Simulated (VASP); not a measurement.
# Si16H4F in VASP: single point with PBE

Aim: the single point of Si16H4F with PBE.

All numbers are computed with VASP 6.6.1; they aren't measurements. Logs are shortened: lines on timing, memory, paths and dates and some standing lists are left out, and cuts for length are marked.

## 1. The cell of the first run

The cell holds a slab with vacuum, 21 atoms: a = 7.679 Å, b = 7.679 Å, c = 17.419 Å, α = 90.00°, β = 90.00°, γ = 60.00°.

## 2. Single point, PBE, collinear spin

INCAR

```
SYSTEM = Si16H4F
  ALGO = Normal
  EDIFF = 1E-7
  ENCUT = 520
  GGA = PE
  ISIF = 2
  ISMEAR = -1
  ISPIN = 2
  LASPH = .TRUE.
  LCHARG = .FALSE.
  LORBIT = 11
  LREAL = Auto
  LWAVE = .FALSE.
  MAGMOM = 0 0 0 0 0 0 0 0 0 0 0 0 0 0 0 0 0 -0.23 0.23 0.23 0
  NBANDS = 58
  NELM = 150
  PREC = Accurate
  SIGMA = 0.02
```

KPOINTS

```
k-points
0
G
  2 2 1
  0 0 0
```

POSCAR

```
Si16H4F
1.0
    7.6791800000      0.0000000000      0.0000000000
    3.8395900000      6.6503650000      0.0000000000
    0.0000000000      0.0000000000     17.4187650000
H Si F
4 16 1
Direct
    0.1666666792      0.1666666416      0.0574093514
    0.6666666792      0.1666666416      0.0574093514
    0.1666667168      0.6666665664      0.0574093514
    0.6666667168      0.6666665664      0.0574093514
    0.1666666792      0.1666666416      0.1435233784
    0.6666666792      0.1666666416      0.1435233784
    0.1666667168      0.6666665664      0.1435233784
    0.6666667168      0.6666665664      0.1435233784
   -0.1649286009      0.3287586471      0.1871656228
    0.3361699539      0.3287586471      0.1871656228
   -0.1642303468      0.8284606935      0.1890568017
    0.3288751444      0.8422497111      0.1907543962
   -0.2770216682      0.5565777217      0.3590650657
    0.2204439466      0.5565777217      0.3590650657
   -0.2905339406      1.0810678812      0.3641026215
    0.2602123718      0.9795752564      0.3175837667
   -0.0998863179      0.2225599648      0.3176042618
    0.3773263532      0.2225599648      0.3176042618
   -0.1232392884      0.7464785767      0.3253181267
    0.3963134730      0.7073730540      0.4086026765
    0.6919595015      1.1160809971      0.4570650101
```

Potentials or basis: VASP PAW PBE potentials, release 64 (H, Si, F).

Command:

```bash
> cat potpaw_PBE.64/H/POTCAR potpaw_PBE.64/Si/POTCAR potpaw_PBE.64/F/POTCAR > POTCAR
> mpirun -np 1 vasp_std > vasp.out
```

OUTCAR:

```text
SYSTEM = Si16H4F
   EDIFF = 1E-7
   ENCUT = 520
   GGA = PE
   ISIF = 2
   ISMEAR = -1
   ISPIN = 2
   LASPH = .TRUE.
   LORBIT = 11
   LREAL = Auto
   NELM = 150
   PREC = Accurate

 ion  position               nearest neighbor table
   1  0.167  0.167  0.057-   5 1.50
   2  0.667  0.167  0.057-   6 1.50
   3  0.167  0.667  0.057-   7 1.50
   4  0.667  0.667  0.057-   8 1.50
   5  0.167  0.167  0.144-   1 1.50  12 2.31   9 2.33  10 2.33
   6  0.667  0.167  0.144-   2 1.50  10 2.33   9 2.33  11 2.38
   7  0.167  0.667  0.144-   3 1.50  11 2.34  10 2.37  12 2.39
   8  0.667  0.667  0.144-   4 1.50  11 2.34   9 2.37  12 2.39
   9  0.835  0.329  0.187-   6 2.33   5 2.33   8 2.37  17 2.38
  10  0.336  0.329  0.187-   6 2.33   5 2.33   7 2.37  18 2.38
  11  0.836  0.828  0.189-   8 2.34   7 2.34   6 2.38  19 2.44
  12  0.329  0.842  0.191-   5 2.31  16 2.39   7 2.39   8 2.39
  13  0.723  0.557  0.359-  17 2.34  20 2.34  19 2.36
  14  0.220  0.557  0.359-  18 2.34  20 2.34  19 2.36
  15  0.709  0.081  0.364-  21 1.64  19 2.33  18 2.36  17 2.36
  16  0.260  0.980  0.318-  12 2.39  20 2.41  17 2.44  18 2.44
  17  0.900  0.223  0.318-  13 2.34  15 2.36   9 2.38  16 2.44
  18  0.377  0.223  0.318-  14 2.34  15 2.36  10 2.38  16 2.44
  19  0.877  0.746  0.325-  15 2.33  13 2.36  14 2.36  11 2.44
  20  0.396  0.707  0.409-  14 2.34  13 2.34  16 2.41
  21  0.692  0.116  0.457-  15 1.64

  LATTYP: Found a hexagonal cell.
 ALAT       =     7.6791800344
 C/A-ratio  =     2.2683105386

  Lattice vectors:

 A1 = (  -3.8395900000,  -6.6503650000,   0.0000000000)
 A2 = (   7.6791800000,   0.0000000000,   0.0000000000)
 A3 = (   0.0000000000,   0.0000000000,  17.4187650000)

Analysis of symmetry for initial positions (statically):
=====================================================================
 Subroutine PRICEL returns:
 Original cell was already a primitive cell.

 Routine SETGRP: Setting up the symmetry group for a
 hexagonal supercell.

 Subroutine GETGRP returns: Found  2 space group operations
 (whereof  1 operations were pure point group operations)
 out of a pool of 24 trial point group operations.

The static configuration has the point symmetry C_1 .
 The point group associated with its full space group is C_1h.

Analysis of symmetry for dynamics (positions and initial velocities):
=====================================================================
 Subroutine PRICEL returns:
 Original cell was already a primitive cell.

 Routine SETGRP: Setting up the symmetry group for a
 hexagonal supercell.

 Subroutine GETGRP returns: Found  2 space group operations
 (whereof  1 operations were pure point group operations)
 out of a pool of 24 trial point group operations.

The dynamic configuration has the point symmetry C_1 .
 The point group associated with its full space group is C_1h.

Analysis of structural, dynamic, and magnetic symmetry:
=====================================================================
 Subroutine PRICEL returns:
 Original cell was already a primitive cell.

 Routine SETGRP: Setting up the symmetry group for a
 hexagonal supercell.

 Subroutine GETGRP returns: Found  1 space group operations
 (whereof  1 operations were pure point group operations)
 out of a pool of 24 trial point group operations.

The overall configuration has the point symmetry C_1 .

 Subroutine INISYM returns: Found  1 space group operations
 (whereof  1 operations are pure point group operations),
 and found     1 'primitive' translations

----------------------------------------------------------------------------------------

                                     Primitive cell

  volume of cell :     889.5650

  direct lattice vectors                    reciprocal lattice vectors
     7.679180000  0.000000000  0.000000000     0.130222237 -0.075183843  0.000000000
     3.839590000  6.650365000  0.000000000     0.000000000  0.150367687  0.000000000
     0.000000000  0.000000000 17.418765000     0.000000000  0.000000000  0.057409351
[... 84 lines left out ...]
   number of dos      NEDOS =    301   number of ions     NIONS =     21
   total plane-waves  NPLWV = 504000
   dimension x,y,z NGX =    60 NGY =   60 NGZ =  140
   dimension x,y,z NGXF=   120 NGYF=  120 NGZF=  280
   ions per type =               4  16   1
   NGX,Y,Z   is equivalent  to a cutoff of  12.99, 12.99, 13.36 a.u.
   NGXF,Y,Z  is equivalent  to a cutoff of  25.98, 25.98, 26.72 a.u.
 SYSTEM =  Si16H4F
   PREC   = accura    normal or accurate (medium, high low for compatibility)
   ISTART =      0    job   : 0-new  1-cont  2-samecut
   ICHARG =      2    charge: 1-file 2-atom 10-const
   ISPIN  =      2    spin polarized calculation?
   LNONCOLLINEAR =      F non collinear calculations
   LSORBIT =      F    spin-orbit coupling
   LASPH  =      T    aspherical Exc in radial PAW
   ENCUT  =  520.0 eV  38.22 Ry    6.18 a.u.  14.28 14.28 32.39*2*pi/ulx,y,z
   NELM   =    150;   NELMIN=  2; NELMDL= -5     # of ELM steps
   EDIFF  = 0.1E-06   stopping-criterion for ELM
   LREAL  =      T    real-space projection
   EDIFFG = 0.1E-05   stopping-criterion for IOM
   NSW    =      0    number of steps for IOM
   IBRION =     -1    ionic relax: 0-MD 1-quasi-New 2-CG
   NFREE  =      0    steps in history (QN), initial steepest desc. (CG)
   ISIF   =      2    stress and relaxation
   ISYM   =      2    0-nonsym 1-usesym 2-fastsym
   POTIM  = 0.5000    time-step for ionic-motion
   TEBEG  =    0.0;   TEEND  =   0.0 temperature during run
   PSTRESS=    0.0 pullay stress
   NELECT =      75.0000    total number of electrons
   NUPDOWN=      -1.0000    fix difference up-down
   EMIN   =  10.00;   EMAX   =-10.00  energy-range for DOS
   EFERMI =   0.00;   METHOD = LEGACY
   ISMEAR =    -1;   SIGMA  =   0.02  broadening in eV -4-tet -1-fermi 0-gaus
   EFERMI_NEDOS =   21; number of points for ismear=-14 and -15
   IALGO  =     38    algorithm
   IMIX   =      4    mixing-type and parameters
     AMIX     =   0.40;   BMIX     =  1.00
     AMIX_MAG =   1.60;   BMIX_MAG =  1.00
  volume/ion in A,a.u.               =      42.36       285.86
  Fermi-wavevector in a.u.,A,eV,Ry     =   0.717854  1.356547  7.011274  0.515314
  Thomas-Fermi vector in A             =   1.806641
   LORBIT       =     11    0 simple, 1 ext, 2 COOP (PROOUT), +10 PAW based schemes
   GGA     = PE    functional components
   LHFCALC =     F    Hartree Fock is set to
   AEXX    =    0.0000 exact exchange contribution
   IVDW    =     0    specifies the selected vdW correction
   LEPSILON=     F    determine dielectric tensor
   LRPA    =     F    only Hartree local field effects (RPA)
 spin polarized calculation
  energy-cutoff  :      520.00
  volume of cell :      889.57
 maximum number of plane-waves:     23990
 NGX is ok and might be reduce to    60

 number of electron      75.0000004 magnetization      -0.0000032

 number of electron      75.0000004 magnetization       0.0000069

 Free energy of the ion-electron system (eV)
  ---------------------------------------------------
  ext. energy  EPLUGINS =         0.00000000
  ---------------------------------------------------
  free energy    TOTEN  =      -100.66681059 eV

  energy without entropy =     -100.66671103  energy(sigma->0) =     -100.66676081

 E-fermi :  -0.4771     XC(G=0):  -4.4749

 val. band max:       -0.6409553826   @ k =   0.5000  -0.0000   0.0000
 cond. band min:      -0.3255672800   @ k =   0.0000   0.0000   0.0000
 fundamental gap:      0.3153881026
 Fermi energy:        -0.4771372441

 spin component 1

 k-point     1 :       0.0000    0.0000    0.0000
  band No.  band energies     occupation
      1     -25.6653      1.00000
      2     -12.4223      1.00000
      3     -11.1695      1.00000
      4     -10.3745      1.00000
      5     -10.3065      1.00000
      6     -10.0700      1.00000
[... 197 lines left out ...]
     48       2.4908      0.00000
     49       2.5427      0.00000
 Fermi energy:        -0.4771372441

 spin component 2

 k-point     1 :       0.0000    0.0000    0.0000
  band No.  band energies     occupation
      1     -25.6653      1.00000
      2     -12.4223      1.00000
      3     -11.1695      1.00000
      4     -10.3745      1.00000
      5     -10.3065      1.00000
      6     -10.0700      1.00000
[... 197 lines left out ...]
     48       2.4908      0.00000
     49       2.5427      0.00000
 [bands above 49 left out]

------------------------ aborting loop because EDIFF is reached ----------------------------------------

  FORCE on cell =-STRESS in cart. coord.  units (eV):
  Direction    XX          YY          ZZ          XY          YZ          ZX
  --------------------------------------------------------------------------------------
  -------------------------------------------------------------------------------------
  Total       -1.9322012     -1.6468885      0.6748794      0.0000271      0.0725945     -0.0000032
  in kB       -3.4800481     -2.9661772      1.2155115      0.0000487      0.1307485     -0.0000058
  external PRESSURE =      -1.7435712 kB  Pullay stress =       0.0000000 kB

 VOLUME and BASIS-vectors are now :
 -----------------------------------------------------------------------------
  energy-cutoff  :      520.00
  volume of cell :      889.57
      direct lattice vectors                 reciprocal lattice vectors
     7.679180000  0.000000000  0.000000000     0.130222237 -0.075183843  0.000000000
     3.839590000  6.650365000  0.000000000     0.000000000  0.150367687  0.000000000
     0.000000000  0.000000000 17.418765000     0.000000000  0.000000000  0.057409351

 POSITION                                       TOTAL-FORCE (eV/Angst)
 -----------------------------------------------------------------------------------
      1.91979      1.10839      1.00000         0.000000      0.118074     -0.152204
      5.75938      1.10839      1.00000         0.000000     -0.087153     -0.093802
      3.83959      4.43358      1.00000         0.107036     -0.053560     -0.025107
      7.67918      4.43358      1.00000        -0.107036     -0.053560     -0.025107
      1.91979      1.10839      2.50000         0.000000      0.106333     -0.990672
      5.75938      1.10839      2.50000         0.000000     -0.336916     -0.019132
[... 13 lines left out ...]
      5.75938      4.70429      7.11735        -0.000001     -0.018153      0.010967
      5.75939      0.77198      7.96151        -0.000002      0.030756      0.182370
 -----------------------------------------------------------------------------------
    total drift:                               -0.000002      0.005629     -0.006444

  FREE ENERGIE OF THE ION-ELECTRON SYSTEM (eV)
  ---------------------------------------------------
  free  energy   TOTEN  =      -100.6668105949 eV

  energy  without entropy=     -100.6667110328  energy(sigma->0) =     -100.66676081

 total charge

# of ion       s       p       d       tot
------------------------------------------
    1        0.562   0.014   0.000   0.575
    2        0.558   0.014   0.000   0.571
    3        0.556   0.014   0.000   0.570
    4        0.556   0.014   0.000   0.570
    5        0.741   0.984   0.000   1.725
    6        0.737   0.969   0.000   1.706
[... 13 lines left out ...]
   20        0.804   0.823   0.000   1.628
   21        1.746   4.371   0.000   6.117
--------------------------------------------------
tot         16.005  19.121   0.000  35.126

 magnetization (x)

# of ion       s       p       d       tot
------------------------------------------
    1        0.000  -0.000   0.000   0.000
    2        0.000  -0.000   0.000   0.000
    3        0.000  -0.000   0.000   0.000
    4        0.000  -0.000   0.000   0.000
    5       -0.000  -0.000   0.000  -0.000
    6       -0.000  -0.000   0.000  -0.000
[... 13 lines left out ...]
   20       -0.000  -0.000   0.000  -0.000
   21       -0.000  -0.000   0.000  -0.000
--------------------------------------------------
tot         -0.000  -0.000   0.000  -0.000
```

It took 35 min on 1 thread of Intel Xeon 8259CL, shared host; peak memory 1.5 GiB.

Results:

- Free energy: -100.6668 eV
- Largest force: 0.996 eV/Å
- Net moment: 0.00 μB per cell
- Valence electrons inside the program's atomic spheres: H 0.57; Si 1.73, 1.71, 1.69, 1.70, 1.63, 1.62, 1.67 (each value once); F 6.12

Forces in eV/Å, atoms in the order of the input:
```
H    0.000  0.118 -0.152
H    0.000 -0.087 -0.094
H    0.107 -0.054 -0.025
H   -0.107 -0.054 -0.025
Si   0.000  0.106 -0.991
Si   0.000 -0.337 -0.019
Si   0.134  0.157  0.643
Si  -0.134  0.157  0.643
Si  -0.011  0.009  0.008
Si   0.011  0.009  0.008
Si   0.000 -0.002 -0.003
Si   0.000  0.000 -0.005
Si   0.008  0.006  0.013
Si  -0.008  0.006  0.013
Si   0.000 -0.036 -0.165
Si   0.000 -0.012 -0.013
Si  -0.006  0.005 -0.006
Si   0.006  0.005 -0.006
Si   0.000 -0.010 -0.017
Si   0.000 -0.018  0.011
F    0.000  0.031  0.182
```

Caveat: the k points lie up to 0.47 Å⁻¹ apart; there is no dipole correction, which matters where the two faces differ.
